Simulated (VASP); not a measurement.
# Si62P (a cell with a defect) in VASP: notebook, part 3 of 3

VASP 6.6.1. Earlier steps stand in the parts before.

### Step 4. Single point, PBE

Input file INCAR:

```
SYSTEM = Si62P
PREC = Accurate
ENCUT = 520
EDIFF = 1E-6
ISMEAR = 0
SIGMA = 0.02
LREAL = Auto
LASPH = .True.
NELM = 80
ALGO = Normal
ISIF = 2
LWAVE = .False.
LCHARG = .False.
GGA = PE
NELECT = 254.0
NBANDS = 164
```

Input file KPOINTS:

```
Automatic mesh
0
Gamma
  1 1 1
  0 0 0
```

Input file POSCAR:

```
Si62P
1.0
   10.8600000000      0.0000000000      0.0000000000
    0.0000000000     10.8600000000      0.0000000000
    0.0000000000      0.0000000000     10.8600000000
Si P
62 1
Direct
    0.4994848066      0.0002893186     -0.0004453039
    0.6222237569      0.1267604972      0.1265781768
    0.7505714549      0.2491916206      0.0002959484
    0.8763583794      0.3755010129      0.1282146409
    0.7513693370      0.0018229282      0.2481277164
    0.8757660221      0.1254676796      0.3741431860
    0.0027932781     -0.0009160221     -0.0085103131
    0.1269592081      0.1202430939      0.1225627072
    0.2506434622      0.2498953959      0.0001814917
    0.3748850829      0.3781635359      0.1254127072
    0.5053263352      0.4992481584      0.0021002762
    0.6374630755      0.6211670350      0.1351628913
    0.7513837937      0.7495465930      0.0021663904
    0.8772981584      0.8807890424      0.1214033149
    0.2544290976     -0.0010372928      0.2500310313
    0.3820766114      0.1227872007      0.3753584715
    0.5018341621      0.2563245856      0.2520406998
    0.6321029466      0.3801171271      0.3785319521
    0.7747062615      0.5032799263      0.2692290055
    0.5051665746     -0.0072534070      0.4977808471
    0.6231972376      0.1199906077      0.6265700737
    0.7484104972      0.2463214549      0.5024934622
    0.8743611418      0.3786448435      0.6185782689
    0.7505911602     -0.0043349908      0.7483404236
    0.8758226519      0.1257147330      0.8706074586
   -0.0005006446      0.5011576427      0.0025869245
    0.1162517495      0.6276729282      0.1344289134
    0.2457805709      0.7456495396      0.0041035912
    0.3767469613      0.8730705341      0.1245395948
    0.0034394107      0.2463146409      0.2472499079
    0.1278272560      0.3699230203      0.3744949355
    0.2484185083      0.5010450276      0.2514546961
    0.3758865562      0.6252502762      0.3747056169
    0.5048716390      0.7483517495      0.2505652855
    0.6347996317      0.8701465930      0.3754831492
   -0.0019984346     -0.0009656538      0.4991508287
    0.1224979742      0.1236754144      0.6273272560
    0.2533629834      0.2445530387      0.5016544199
    0.3761708103      0.3768691529      0.6238120626
    0.5032256906      0.5040303867      0.5005959484
    0.6294703499      0.6327929098      0.6213539595
    0.8686325046      0.8698520258      0.6163460405
    0.2506508287     -0.0015854512      0.7490523020
    0.3749572744      0.1254343462      0.8740960405
    0.5003381215      0.2501905157      0.7491429098
    0.6278154696      0.3759720994      0.8729022099
    0.7510396869      0.5032613260      0.7460588398
    0.8753418048      0.6244581952      0.8749308471
   -0.0125857274      0.7547418048      0.2571517495
    0.1235174954      0.8771395948      0.3727735727
   -0.0151475138      0.4964659300      0.4731896869
    0.1139952118      0.6191673112      0.6108476059
    0.2465619705      0.7484783610      0.4977230203
    0.3741788214      0.8735219153      0.6229308471
   -0.0007560773      0.2554006446      0.7483790055
    0.1249913444      0.3774227440      0.8762008287
    0.2462632597      0.5002534070      0.7457574586
    0.3734940147      0.6249034991      0.8770436464
    0.4987826888      0.7506601289      0.7507075506
    0.6249010129      0.8744101289      0.8764807551
   -0.0036344383      0.7461988950      0.7421215470
    0.1254199816      0.8696640884      0.8697060773
    0.7631826888      0.7380610497      0.4837593923
```

Potentials or basis: VASP PAW PBE potentials, release 64 (Si, P).

Launch:

```sh
> cat potpaw_PBE.64/Si/POTCAR potpaw_PBE.64/P/POTCAR > POTCAR
> mpirun -np 1 vasp_gam > vasp.out
```

OUTCAR:

```text
SYSTEM = Si62P
   PREC = Accurate
   ENCUT = 520
   EDIFF = 1E-6
   ISMEAR = 0
   LREAL = Auto
   LASPH = .True.
   NELM = 80
   ISIF = 2
   GGA = PE
   NELECT = 254.0

 ion  position               nearest neighbor table
   1  0.499  0.000  1.000-  60 2.35  29 2.35  44 2.35   2 2.36
   2  0.622  0.127  0.127-  17 2.35   5 2.36   1 2.36   3 2.36
   3  0.751  0.249  0.000-  46 2.36   2 2.36  25 2.37   4 2.38
   4  0.876  0.376  0.128-  19 2.34  26 2.35  30 2.35   3 2.38
   5  0.751  0.002  0.248-  14 2.34   6 2.35   2 2.36  35 2.36
   6  0.876  0.125  0.374-  36 2.34   5 2.35  30 2.35  22 2.36
[... 10 lines left out ...]
  17  0.502  0.256  0.252-  10 2.35   2 2.35  16 2.36  18 2.39
[... 32 lines left out ...]
  50  0.124  0.877  0.373-  36 2.34  49 2.35  15 2.36  53 2.36
  51  0.985  0.496  0.473-  31 2.33  23 2.36  52 2.44
  52  0.114  0.619  0.611-  53 2.36  61 2.36  57 2.42  51 2.44
  53  0.247  0.748  0.498-  33 2.36  52 2.36  50 2.36  54 2.37
  54  0.374  0.874  0.623-  43 2.35  59 2.35  20 2.36  53 2.37
  55  0.999  0.255  0.748-  25 2.35  56 2.36  37 2.36  23 2.37
  56  0.125  0.377  0.876-  57 2.35  26 2.36  55 2.36   9 2.36
  57  0.246  0.500  0.746-  56 2.35  39 2.35  58 2.40  52 2.42
[... 297 lines left out ...]
  band No.  band energies     occupation
      1      -6.3016      2.00000
      2      -5.6915      2.00000
      3      -5.1493      2.00000
      4      -5.1379      2.00000
      5      -5.1197      2.00000
      6      -5.1023      2.00000
[... 131 lines left out ...]
    138       6.8726      0.00000
    139       6.9342      0.00000
 [bands above 139 left out]

------------------------ aborting loop because EDIFF is reached ----------------------------------------

  FORCE on cell =-STRESS in cart. coord.  units (eV):
  Direction    XX          YY          ZZ          XY          YZ          ZX
  --------------------------------------------------------------------------------------
  -------------------------------------------------------------------------------------
  Total       15.9184079     26.8996219     16.3718916     -3.0476530     -0.1942842     -7.8191983
  in kB       19.9122683     33.6486219     20.4795292     -3.8122961     -0.2430292     -9.7810017
  external PRESSURE =      24.6801398 kB  Pullay stress =       0.0000000 kB

 VOLUME and BASIS-vectors are now :
 -----------------------------------------------------------------------------
  energy-cutoff  :      520.00
  volume of cell :     1280.82
      direct lattice vectors                 reciprocal lattice vectors
    10.860000000  0.000000000  0.000000000     0.092081031  0.000000000  0.000000000
     0.000000000 10.860000000  0.000000000     0.000000000  0.092081031  0.000000000
     0.000000000  0.000000000 10.860000000     0.000000000  0.000000000  0.092081031

 POSITION                                       TOTAL-FORCE (eV/Angst)
 -----------------------------------------------------------------------------------
      5.42440      0.00314     10.85516        -0.007029     -0.000955     -0.002304
      6.75735      1.37662      1.37464         0.031968     -0.048737      0.004214
      8.15121      2.70622      0.00321        -0.004403     -0.024902     -0.015836
      9.51725      4.07794      1.39241         0.037121     -0.050040     -0.051091
      8.15987      0.01980      2.69467         0.013032     -0.048555      0.044574
      9.51082      1.36258      4.06319         0.003649      0.000150     -0.000229
[... 55 lines left out ...]
      1.36206      9.44455      9.44501        -0.004884      0.007758      0.004093
      8.28816      8.01534      5.25363        -0.346762      0.146538      0.557772
 -----------------------------------------------------------------------------------
    total drift:                                0.005224     -0.007248     -0.010193

  FREE ENERGIE OF THE ION-ELECTRON SYSTEM (eV)
  ---------------------------------------------------
  free  energy   TOTEN  =      -326.4434449734 eV

  energy  without entropy=     -326.4434427155  energy(sigma->0) =     -326.44344384
```

stdout:

```text
POSCAR found type information on POSCAR SiP
 POSCAR found :  2 types and      63 ions
 scaLAPACK will be used
 LDA part: xc-table for (Slater+PW92), standard interpolation
 POSCAR, INCAR and KPOINTS ok, starting setup
 FFT: planning ... GRIDC
 FFT: planning ... GRID_SOFT
 FFT: planning ... GRID
 WAVECAR not read
 entering main loop
 the old and the new charge density differ
 old charge density:   253.00000 new  254.00000
    0.276E+01
```

It took 7.3 min on 1 thread of Oxide Virtual Turin-like, shared host; peak memory 1.1 GiB.

Results:

```
Free energy   : -326.4434 eV
Largest force : 0.673 eV/Å
```

Forces on the atoms (eV/Å):
```
Si  -0.007 -0.001 -0.002
Si   0.032 -0.049  0.004
Si  -0.004 -0.025 -0.016
Si   0.037 -0.050 -0.051
Si   0.013 -0.049  0.045
Si   0.004  0.000  0.000
Si  -0.033 -0.005  0.000
Si   0.016 -0.040 -0.017
Si   0.004 -0.009 -0.001
Si   0.009  0.004 -0.018
Si   0.020  0.031  0.010
Si   0.062 -0.024  0.052
Si   0.012 -0.012  0.017
Si   0.022 -0.017  0.023
Si   0.015 -0.023  0.005
Si  -0.030  0.060 -0.034
Si   0.028 -0.003 -0.040
Si   0.016 -0.015 -0.006
Si   0.121 -0.101  0.007
Si  -0.101  0.090  0.010
Si  -0.017  0.000  0.017
Si  -0.016 -0.031  0.002
Si  -0.016 -0.010 -0.015
Si  -0.026  0.032  0.039
Si   0.028  0.021 -0.020
Si   0.007 -0.003 -0.018
Si   0.076 -0.001 -0.080
Si   0.057 -0.002 -0.053
Si   0.030 -0.021  0.007
Si   0.018 -0.046 -0.030
Si  -0.028  0.012 -0.036
Si   0.015 -0.005 -0.019
Si  -0.008 -0.007 -0.012
Si   0.034 -0.017  0.015
Si  -0.113  0.070  0.108
Si   0.014  0.011 -0.016
Si   0.010 -0.011 -0.021
Si  -0.026  0.027 -0.015
Si  -0.008  0.002 -0.011
Si  -0.013 -0.028 -0.038
Si   0.008 -0.049 -0.048
Si   0.009  0.080  0.052
Si  -0.006  0.012  0.012
Si   0.005  0.003 -0.003
Si  -0.004  0.014  0.004
Si  -0.010  0.017  0.008
Si   0.025 -0.002 -0.001
Si   0.009  0.011  0.001
Si   0.095 -0.068 -0.064
Si  -0.003 -0.005 -0.011
Si  -0.084 -0.005 -0.086
Si  -0.039  0.001 -0.053
Si  -0.008 -0.008 -0.015
Si  -0.031  0.014 -0.005
Si   0.025  0.014 -0.030
Si   0.009  0.000 -0.003
Si  -0.011  0.002 -0.025
Si   0.037  0.016 -0.055
Si   0.046  0.043 -0.050
Si   0.011 -0.002  0.026
Si   0.011  0.001 -0.005
Si  -0.005  0.008  0.004
P   -0.347  0.147  0.558
```

Levels at points of the mesh, in eV from the Fermi level:
```
           k point  band 123  band 124  band 125  band 126  band 127  band 128  band 129  band 130  band 131  band 132
(0.00, 0.00, 0.00)     -1.27     -0.85     -0.83     -0.45     -0.06      0.06      0.09      0.15      0.17      0.22
```

Caveat: the k points lie up to 0.58 Å⁻¹ apart; the cell carries a net charge on a neutralising background, which shifts energy and pressure; the cell is charged against a uniform background, so pressure and absolute levels hang on convention.
